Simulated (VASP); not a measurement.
Set up this calculation in VASP 6.6.1, as the native input.

```
Task                   : single point
Functional             : PBE
Potentials or basis    : VASP PAW PBE potentials, release 64 (Ga_d, As)
Cutoff                 : 500 eV
k mesh                 : 3 × 3 × 3
Occupations            : gaussian, width 0.01 eV
Spin                   : no spin polarisation
Dipole correction      : no
Further INCAR settings : ALGO = Normal; EDIFF = 1e-06; NBANDS = 46
```

The structure of GaAs lies in POSCAR:

```
GaAs
1.0
    5.6649742033      0.0000000000      0.0000000000
    0.0000000000      0.0000000000     -5.6649742033
    0.0000000000      5.6649742033      0.0000000000
Ga As
4 4
Direct
    0.0000000000      0.0000000000      0.0000000000
    0.0000000000      0.5000000000      0.5000000000
    0.5000000000      0.0000000000      0.5000000000
    0.5000000000      0.5000000000      0.0000000000
    0.2500000000      0.2500000000      0.2500000000
    0.2500000000      0.7500000000      0.7500000000
    0.7500000000      0.2500000000      0.7500000000
    0.7500000000      0.7500000000      0.2500000000
```

These files were run (other wordings do the same):

INCAR

```
SYSTEM = GaAs
PREC = Accurate ; ENCUT = 500
EDIFF = 1E-6 ; ISMEAR = 0
SIGMA = 0.01 ; LREAL = .False.
LASPH = .True. ; NELM = 120
ALGO = Normal ; ISIF = 2
LWAVE = .False. ; LCHARG = .False.
GGA = PE ; NBANDS = 46
GGA_COMPAT = .False.
```

KPOINTS

```
Automatic mesh
0
Gamma
  3 3 3
  0 0 0
```

Potentials or basis: VASP PAW PBE potentials, release 64 (Ga_d, As).

Run with:

```sh
$ cat potpaw_PBE.64/Ga_d/POTCAR potpaw_PBE.64/As/POTCAR > POTCAR
$ mpirun -np 1 vasp_std > vasp.out
```

Results of the run:

| Quantity | Value |
| --- | --- |
| Pressure | 3.0 GPa |
| Band gap on the k mesh | 0.47 eV |

Caveat: semilocal functionals underestimate gaps, and a narrow one can read as zero.

It took 61 s on 1 thread of Intel Xeon 8481C, on a shared host, peak memory 0.26 GiB.
